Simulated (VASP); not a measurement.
HfC: single point with PBE

System: HfC, a slab with vacuum.

```
Hf C
1.0
     3.28916    0.00000    0.00000
     0.00000    3.28916    0.00000
     0.00000    0.00000   22.04915
Hf C
3 3
Direct
  0.00000 0.00000 0.27212
  0.50000 0.50000 0.37541
  0.00000 0.00000 0.47898
  0.50000 0.50000 0.27212
  0.00000 0.00000 0.37405
  0.50000 0.50000 0.47895
```

```json
{"Program": "VASP 6.6.1", "Task": "single point", "Functional": "PBE", "Potentials or basis": "VASP PAW PBE potentials, release 64 (Hf_pv, C)", "Cutoff": "520 eV", "k mesh": "10 × 10 × 1", "Occupations": "methfessel-paxton, width 0.1 eV", "Spin": "no spin polarisation"}
```

```json
{
  "Largest force": "1.121 eV/Å",
  "Band gap on the k mesh": "zero (bands 21 and 22 overlap by 0.27 eV)"
}
```

Forces in eV/Å, atoms in the order of the input:
```
Hf   0.000  0.000  0.817
Hf   0.000  0.000 -0.114
Hf   0.000  0.000 -1.121
C    0.000  0.000 -0.640
C    0.000  0.000  0.477
C    0.000  0.000  0.581
```

Levels at points of the mesh, in eV from the Fermi level:
| k point | band 19 | band 20 | band 21 | band 22 | band 23 | band 24 |
| --- | --- | --- | --- | --- | --- | --- |
| (0.00, 0.00, 0.00) | -0.36 | -0.05 | -0.05 | 0.86 | 0.89 | 0.89 |
| (0.50, 0.00, 0.00) | -2.49 | -2.39 | -2.25 | 2.40 | 2.53 | 3.71 |
| (0.50, 0.50, 0.00) | -0.79 | -0.79 | -0.03 | -0.03 | 0.30 | 2.54 |

Run time: 3.8 min on 1 thread of Intel(R) Xeon(R) Processor (Emerald Rapids), with other jobs on the host, peak memory 0.38 GiB.

Caveat: spin-orbit coupling is left out, which moves the levels of the heavy elements.
